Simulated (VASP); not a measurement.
CdSe, 4 atoms in the cell. Symmetry: P6_3mc, No. 186, hexagonal system. Conventional cell: a = 4.384 Å, b = 4.384 Å, c = 7.146 Å, α = 90.00°, β = 90.00°, γ = 120.00°. Within 3.5 Å of Cd (site symmetry 3m) lie 4 Se at 2.68 to 2.69 Å. Se (site symmetry 3m) has 4 Cd at 2.68 to 2.69 Å within 3.5 Å. 

```yaml
Program: VASP 6.6.1
Task: single point
Functional: r2SCAN
Potentials_or_basis: VASP PAW PBE potentials, release 64 (Cd, Se)
Cutoff: 520 eV
k_mesh: 6 × 6 × 4
Occupations: gaussian, width 0.02 eV
Spin: no spin polarisation
Dipole_correction: no
Further_INCAR_settings: ALGO = Normal; EDIFF = 1e-06; NBANDS = 26
```

Potentials or basis: VASP PAW PBE potentials, release 64 (Cd, Se).

Command:

```console
$ cat potpaw_PBE.64/Cd/POTCAR potpaw_PBE.64/Se/POTCAR > POTCAR
$ cp INCAR.step1 INCAR
$ mpirun -np 1 vasp_std > vasp.out
$ cp INCAR.step2 INCAR
$ mpirun -np 1 vasp_std > vasp.out
```

Hardware: 1 thread of Intel(R) Xeon(R) 6975P-C (Granite Rapids) (shared host).

Estimate the wall time of this run.

It took 120 s on 1 thread of Intel(R) Xeon(R) 6975P-C (Granite Rapids), with other jobs on the host, peak memory 0.29 GiB. Counts: k points 21.
